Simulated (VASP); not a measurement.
# Sr3BiB in VASP: further runs

Sr3BiB is run at these levels: PBE; tasks: single point, relaxation of cell and atoms.

Program: VASP 6.6.1. These are calculated values, not measurements. Logs are shortened: lines on timing, memory, paths and dates and some standing lists are left out, and cuts for length are marked.

### Step 1. The cell of the first run

It takes space group Pm-3m (No. 221, cubic). Conventional cell: a = 5.520 Å, b = 5.520 Å, c = 5.520 Å, α = 90.00°, β = 90.00°, γ = 90.00°. Within 3.6 Å of Sr (site symmetry 4/mmm) lie 2 B at 2.76 Å. Within 3.6 Å of Sr (site symmetry 4/mmm) lie 2 B at 2.76 Å. B (site symmetry m-3m) has 6 Sr at 2.76 Å within 3.6 Å. Bi (site symmetry m-3m) has 12 Sr at 3.90 Å and 8 B at 4.78 Å within 5.1 Å.

### Step 2. Single point, PBE

Contents of INCAR:

```
SYSTEM = Sr3BiB
ALGO = Fast ; EDIFF = 1E-6
ENCUT = 520 ; GGA = PE
ISIF = 2 ; ISMEAR = 0
LASPH = .True. ; LCHARG = .True.
LELF = .True. ; LREAL = .False.
LVHAR = .True. ; LWAVE = .False.
NBANDS = 59 ; NELM = 80
PREC = Accurate ; SIGMA = 0.2
```

Contents of KPOINTS:

```
k-points
0
Gamma
  4 4 2
  0 0 0
```

Contents of POSCAR:

```
Sr3BiB
1.0
    0.0000000000      5.5196070133      0.0000000000
    0.0000000000      0.0000000000      5.5196070133
   11.0392140266      0.0000000000      0.0000000000
Sr B Bi
6 2 2
Direct
    0.0000000000      0.0000000000      0.2500000000
    0.0000000000      0.0000000000      0.7500000000
    0.5000000000      0.0000000000      0.0000000000
    0.5000000000      0.0000000000      0.5000000000
    0.0000000000      0.5000000000      0.0000000000
    0.0000000000      0.5000000000      0.5000000000
    0.0000000000      0.0000000000      0.0000000000
    0.0000000000      0.0000000000      0.5000000000
    0.5000000000      0.5000000000      0.2500000000
    0.5000000000      0.5000000000      0.7500000000
```

Potentials or basis: VASP PAW PBE potentials, release 64 (Sr_sv, B, Bi_d).

Launch:

```
$ cat potpaw_PBE.64/Sr_sv/POTCAR potpaw_PBE.64/B/POTCAR potpaw_PBE.64/Bi_d/POTCAR > POTCAR
$ mpirun -np 1 vasp_std > vasp.out
```

OUTCAR:

```text
SYSTEM = Sr3BiB
   EDIFF = 1E-6
   ENCUT = 520
   GGA = PE
   ISIF = 2
   ISMEAR = 0
   LASPH = .True.
   LREAL = .False.
   NELM = 80
   PREC = Accurate

 ion  position               nearest neighbor table
   1  0.000  0.000  0.250-   7 2.76   8 2.76   5 3.90   6 3.90   3 3.90   4 3.90   9 3.90   5 3.90
                             6 3.90   9 3.90   3 3.90   4 3.90   9 3.90   9 3.90
   2  0.000  0.000  0.750-   7 2.76   8 2.76   5 3.90   6 3.90   3 3.90   4 3.90  10 3.90   5 3.90
                             6 3.90  10 3.90   3 3.90   4 3.90  10 3.90  10 3.90
   3  0.500  0.000  0.000-   7 2.76   7 2.76   5 3.90   1 3.90   9 3.90  10 3.90   5 3.90   9 3.90
                            10 3.90   1 3.90   2 3.90   5 3.90   2 3.90   5 3.90
   4  0.500  0.000  0.500-   8 2.76   8 2.76   6 3.90   1 3.90   9 3.90  10 3.90   6 3.90   9 3.90
                            10 3.90   1 3.90   2 3.90   6 3.90   2 3.90   6 3.90
   5  0.000  0.500  0.000-   7 2.76   7 2.76   3 3.90   1 3.90   9 3.90  10 3.90   1 3.90   2 3.90
                             3 3.90   2 3.90   3 3.90   9 3.90  10 3.90   3 3.90
   6  0.000  0.500  0.500-   8 2.76   8 2.76   4 3.90   1 3.90   9 3.90  10 3.90   1 3.90   2 3.90
                             4 3.90   2 3.90   4 3.90   9 3.90  10 3.90   4 3.90
   7  0.000  0.000  0.000-   1 2.76   2 2.76   3 2.76   5 2.76   5 2.76   3 2.76
   8  0.000  0.000  0.500-   1 2.76   2 2.76   4 2.76   6 2.76   6 2.76   4 2.76
   9  0.500  0.500  0.250-   1 3.90   3 3.90   4 3.90   5 3.90   6 3.90   1 3.90   3 3.90   4 3.90
                             1 3.90   5 3.90   6 3.90   1 3.90
  10  0.500  0.500  0.750-   2 3.90   3 3.90   4 3.90   5 3.90   6 3.90   2 3.90   3 3.90   4 3.90
                             2 3.90   5 3.90   6 3.90   2 3.90

  LATTYP: Found a simple tetragonal cell.
 ALAT       =     5.5196070133
 C/A-ratio  =     2.0000000000

  Lattice vectors:

 A1 = (   0.0000000000,   5.5196070133,   0.0000000000)
 A2 = (   0.0000000000,   0.0000000000,   5.5196070133)
 A3 = (  11.0392140266,   0.0000000000,   0.0000000000)

Analysis of symmetry for initial positions (statically):
=====================================================================
 Subroutine PRICEL returns following result:

  LATTYP: Found a simple cubic cell.
 ALAT       =     5.5196070133

  Lattice vectors:

 A1 = (   0.0000000000,   5.5196070133,   0.0000000000)
 A2 = (   0.0000000000,   0.0000000000,   5.5196070133)
 A3 = (   5.5196070133,   0.0000000000,   0.0000000000)

   2 primitive cells build up your supercell.

 Routine SETGRP: Setting up the symmetry group for a
 simple tetragonal supercell.

 Subroutine GETGRP returns: Found 16 space group operations
 (whereof 16 operations were pure point group operations)
 out of a pool of 16 trial point group operations.

The static configuration has the point symmetry D_4h.

Analysis of symmetry for dynamics (positions and initial velocities):
=====================================================================
 Subroutine PRICEL returns following result:

  LATTYP: Found a simple cubic cell.
 ALAT       =     5.5196070133

  Lattice vectors:

 A1 = (   0.0000000000,   5.5196070133,   0.0000000000)
 A2 = (   0.0000000000,   0.0000000000,   5.5196070133)
 A3 = (   5.5196070133,   0.0000000000,   0.0000000000)

   2 primitive cells build up your supercell.

 Routine SETGRP: Setting up the symmetry group for a
 simple tetragonal supercell.

 Subroutine GETGRP returns: Found 16 space group operations
 (whereof 16 operations were pure point group operations)
 out of a pool of 16 trial point group operations.

The dynamic configuration has the point symmetry D_4h.

 Subroutine INISYM returns: Found 16 space group operations
 (whereof 16 operations are pure point group operations),
 and found     2 'primitive' translations
[... 20 lines left out ...]
     0.500000000  0.500000000  0.500000000

  ion indices of the primitive-cell ions
   primitive index   ion index
                 1           1
                 2           3
                 3           5
                 4           7
                 5           9

----------------------------------------------------------------------------------------

 KPOINTS: k-points

Automatic generation of k-mesh.
 Grid dimensions read from file:
 generate k-points for:    4    4    2

 Generating k-lattice:

  Cartesian coordinates                     Fractional coordinates (reciprocal lattice)
     0.000000000  0.045293080  0.000000000     0.250000000  0.000000000  0.000000000
     0.000000000  0.000000000  0.045293080     0.000000000  0.250000000  0.000000000
     0.045293080  0.000000000  0.000000000     0.000000000  0.000000000  0.500000000

  Length of vectors
     0.045293080  0.045293080  0.045293080

  Shift w.r.t. Gamma in fractional coordinates (k-lattice)
     0.000000000  0.000000000  0.000000000

 Subroutine IBZKPT returns following result:
 ===========================================

 Found     12 irreducible k-points:

 Following reciprocal coordinates:
            Coordinates               Weight
  0.000000  0.000000  0.000000      1.000000
  0.250000  0.000000  0.000000      4.000000
  0.500000  0.000000  0.000000      2.000000
  0.250000  0.250000  0.000000      4.000000
  0.500000  0.250000  0.000000      4.000000
  0.500000  0.500000  0.000000      1.000000
  0.000000  0.000000  0.500000      1.000000
  0.250000  0.000000  0.500000      4.000000
  0.500000  0.000000  0.500000      2.000000
  0.250000  0.250000  0.500000      4.000000
  0.500000  0.250000  0.500000      4.000000
  0.500000  0.500000  0.500000      1.000000
   k-points           NKPTS =     12   k-points in BZ     NKDIM =     12   number of bands    NBANDS=     59
   number of dos      NEDOS =    301   number of ions     NIONS =     10
   total plane-waves  NPLWV = 148176
   dimension x,y,z NGX =    42 NGY =   42 NGZ =   84
   dimension x,y,z NGXF=    84 NGYF=   84 NGZF=  168
   ions per type =               6   2   2
   NGX,Y,Z   is equivalent  to a cutoff of  12.65, 12.65, 12.65 a.u.
   NGXF,Y,Z  is equivalent  to a cutoff of  25.30, 25.30, 25.30 a.u.
 SYSTEM =  Sr3BiB
   PREC   = accura    normal or accurate (medium, high low for compatibility)
   ISTART =      0    job   : 0-new  1-cont  2-samecut
   ICHARG =      2    charge: 1-file 2-atom 10-const
   ISPIN  =      1    spin polarized calculation?
   LNONCOLLINEAR =      F non collinear calculations
   LSORBIT =      F    spin-orbit coupling
   LASPH  =      T    aspherical Exc in radial PAW
   ENCUT  =  520.0 eV  38.22 Ry    6.18 a.u.  10.26 10.26 20.53*2*pi/ulx,y,z
   NELM   =     80;   NELMIN=  2; NELMDL= -5     # of ELM steps
   EDIFF  = 0.1E-05   stopping-criterion for ELM
   LREAL  =      F    real-space projection
   EDIFFG = 0.1E-04   stopping-criterion for IOM
   NSW    =      0    number of steps for IOM
   IBRION =     -1    ionic relax: 0-MD 1-quasi-New 2-CG
   NFREE  =      0    steps in history (QN), initial steepest desc. (CG)
   ISIF   =      2    stress and relaxation
   ISYM   =      2    0-nonsym 1-usesym 2-fastsym
   POTIM  = 0.5000    time-step for ionic-motion
   TEBEG  =    0.0;   TEEND  =   0.0 temperature during run
   PSTRESS=    0.0 pullay stress
   NELECT =      96.0000    total number of electrons
   NUPDOWN=      -1.0000    fix difference up-down
   EMIN   =  10.00;   EMAX   =-10.00  energy-range for DOS
   EFERMI =   0.00;   METHOD = LEGACY
   ISMEAR =     0;   SIGMA  =   0.20  broadening in eV -4-tet -1-fermi 0-gaus
   EFERMI_NEDOS =   21; number of points for ismear=-14 and -15
   IALGO  =     68    algorithm
   IMIX   =      4    mixing-type and parameters
     AMIX     =   0.40;   BMIX     =  1.00
     AMIX_MAG =   1.60;   BMIX_MAG =  1.00
  volume/ion in A,a.u.               =      33.63       226.96
  Fermi-wavevector in a.u.,A,eV,Ry     =   1.077905  2.036945 15.808321  1.161879
  Thomas-Fermi vector in A             =   2.213829
   LORBIT       =      0    0 simple, 1 ext, 2 COOP (PROOUT), +10 PAW based schemes
   GGA     = PE    functional components
   LHFCALC =     F    Hartree Fock is set to
   AEXX    =    0.0000 exact exchange contribution
   IVDW    =     0    specifies the selected vdW correction
   LEPSILON=     F    determine dielectric tensor
   LRPA    =     F    only Hartree local field effects (RPA)
 non-spin polarized calculation
 RMM-DIIS sequential band-by-band and
 Gauss-broadening in eV      SIGMA  =   0.20
  energy-cutoff  :      520.00
  volume of cell :      336.32
 maximum number of plane-waves:      9132
 NGX is ok and might be reduce to    42

 number of electron      96.0000004 magnetization

 Free energy of the ion-electron system (eV)
  ---------------------------------------------------
  ext. energy  EPLUGINS =         0.00000000
  ---------------------------------------------------
  free energy    TOTEN  =       -32.16479685 eV

  energy without entropy =      -32.02064532  energy(sigma->0) =      -32.09272109

 E-fermi :   2.7756     XC(G=0):  -8.6016

 val. band max:        2.6890114179   @ k =   0.2500   0.2500   0.5000
 cond. band min:       2.7956277405   @ k =   0.5000   0.0000   0.0000
 fundamental gap:      0.1066163226
 Fermi energy:         2.7755999916

 k-point     1 :       0.0000    0.0000    0.0000
  band No.  band energies     occupation
      1     -32.4897      2.00000
      2     -32.4732      2.00000
      3     -32.4567      2.00000
      4     -32.4403      2.00000
      5     -32.4403      2.00000
      6     -32.4402      2.00000
[... 733 lines left out ...]
     58       5.8795      0.00000
     59       5.9526      0.00000

------------------------ aborting loop because EDIFF is reached ----------------------------------------

  FORCE on cell =-STRESS in cart. coord.  units (eV):
  Direction    XX          YY          ZZ          XY          YZ          ZX
  --------------------------------------------------------------------------------------
  -------------------------------------------------------------------------------------
  Total        0.4709805      0.4713517      0.4713517     -0.0000000      0.0000000      0.0000000
  in kB        2.2436704      2.2454386      2.2454386     -0.0000000      0.0000000      0.0000000
  external PRESSURE =       2.2448492 kB  Pullay stress =       0.0000000 kB

 VOLUME and BASIS-vectors are now :
 -----------------------------------------------------------------------------
  energy-cutoff  :      520.00
  volume of cell :      336.32
      direct lattice vectors                 reciprocal lattice vectors
     0.000000000  5.519607013  0.000000000     0.000000000  0.181172319  0.000000000
     0.000000000  0.000000000  5.519607013     0.000000000  0.000000000  0.181172319
    11.039214027  0.000000000  0.000000000     0.090586159  0.000000000  0.000000000

 POSITION                                       TOTAL-FORCE (eV/Angst)
 -----------------------------------------------------------------------------------
      2.75980      0.00000      0.00000         0.000000      0.000000      0.000000
      8.27941      0.00000      0.00000         0.000000     -0.000000      0.000000
      0.00000      2.75980      0.00000        -0.000000     -0.000000      0.000000
      5.51961      2.75980      0.00000         0.000000     -0.000000      0.000000
      0.00000      0.00000      2.75980        -0.000000      0.000000      0.000000
      5.51961      0.00000      2.75980         0.000000      0.000000      0.000000
      0.00000      0.00000      0.00000         0.000000      0.000000      0.000000
      5.51961      0.00000      0.00000         0.000000      0.000000      0.000000
      2.75980      2.75980      2.75980        -0.000000     -0.000000     -0.000000
      8.27941      2.75980      2.75980         0.000000     -0.000000     -0.000000
 -----------------------------------------------------------------------------------
    total drift:                               -0.000000      0.000000      0.000000

  FREE ENERGIE OF THE ION-ELECTRON SYSTEM (eV)
  ---------------------------------------------------
  free  energy   TOTEN  =       -32.1647968495 eV

  energy  without entropy=      -32.0206453218  energy(sigma->0) =      -32.09272109
```

Run time: 18 min. Hardware: 1 thread of Intel Xeon Platinum 8375C at 2.90GHz (Ice Lake), shared host; peak memory 0.49 GiB.

What came out:

```
Free energy            : -32.1648 eV
Pressure               : 0.2 GPa
Band gap on the k mesh : zero (bands 48 and 49 overlap by 1.37 eV)
```

Levels at points of the mesh, in eV from the Fermi level:
| k point | band 45 | band 46 | band 47 | band 48 | band 49 | band 50 | band 51 | band 52 |
| --- | --- | --- | --- | --- | --- | --- | --- | --- |
| (0.00, 0.00, 0.00) | -0.58 | 0.38 | 0.38 | 0.47 | 0.69 | 0.69 | 1.35 | 1.35 |
| (0.50, 0.00, 0.00) | -0.80 | -0.44 | -0.44 | 0.02 | 0.38 | 0.38 | 1.73 | 1.74 |
| (0.50, 0.50, 0.00) | -1.21 | -1.21 | -0.94 | -0.44 | -0.44 | 0.02 | 2.26 | 2.42 |
| (0.00, 0.00, 0.50) | -0.13 | -0.13 | 0.62 | 0.62 | 0.62 | 0.62 | 1.09 | 1.09 |
| (0.50, 0.00, 0.50) | -0.40 | -0.40 | -0.19 | -0.19 | 0.17 | 0.17 | 2.07 | 2.07 |
| (0.50, 0.50, 0.50) | -0.81 | -0.81 | -0.76 | -0.76 | -0.76 | -0.76 | 2.48 | 2.48 |

Caveat: spin-orbit coupling is left out, which moves the levels of the heavy elements.

(Part 1 of 2 ends here.)

The gap in the log of VASP goes by the Fermi energy; the results here count the filled bands.